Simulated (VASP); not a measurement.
Wanted: the native input for a VASP 6.6.1 run.

- Task: single point
- Functional: PBE
- Potentials or basis: VASP PAW PBE potentials, release 64 (Y_sv)
- Cutoff: 400 eV
- k mesh: 4 × 4 × 1
- Occupations: gaussian, width 0.1 eV
- Spin: no spin polarisation
- Dipole correction: yes
- Further INCAR settings: ALGO = Normal; EDIFF = 1e-06; NBANDS = 12; NELMDL = -8

The structure of Y lies in POSCAR:

```
Y
1.0
    4.3367459000      0.0000000000      0.0000000000
    0.0000000000      4.3367459000      0.0000000000
    0.0000000000      0.0000000000     14.0000000000
Y
1
Direct
    0.5000000000      0.5000000000      0.5000000000
```

The cell was generated, and may not be a known phase.

The input as run:

INCAR

```
  ALGO = Normal
  DIPOL = 0.5 0.5 0.500
  EDIFF = 1E-6
  ENCUT = 400
  GGA = PE
  GGA_COMPAT = F
  IDIPOL = 3
  ISIF = 2
  ISMEAR = 0
  LASPH = T
  LCHARG = F
  LDIPOL = T
  LREAL = F
  LWAVE = F
  NBANDS = 12
  NELM = 120
  NELMDL = -8
  PREC = Accurate
  SIGMA = 0.1
```

KPOINTS

```
k-points
0
Gamma
  4 4 1
```

Potentials or basis: VASP PAW PBE potentials, release 64 (Y_sv).

Command:

```console
$ cat potpaw_PBE.64/Y_sv/POTCAR > POTCAR
$ mpirun -np 1 vasp_std > vasp.out
```

Results of the run:

- Band gap on the k mesh: zero (an odd number of electrons rules out a gap without spin polarisation)

Caveat: the k points lie up to 0.36 Å⁻¹ apart, too coarse for converged energies and pressures of a metal.

It took 30 s on 1 thread of Intel(R) Xeon(R) Processor (Emerald Rapids), on a shared host, peak memory 0.25 GiB.
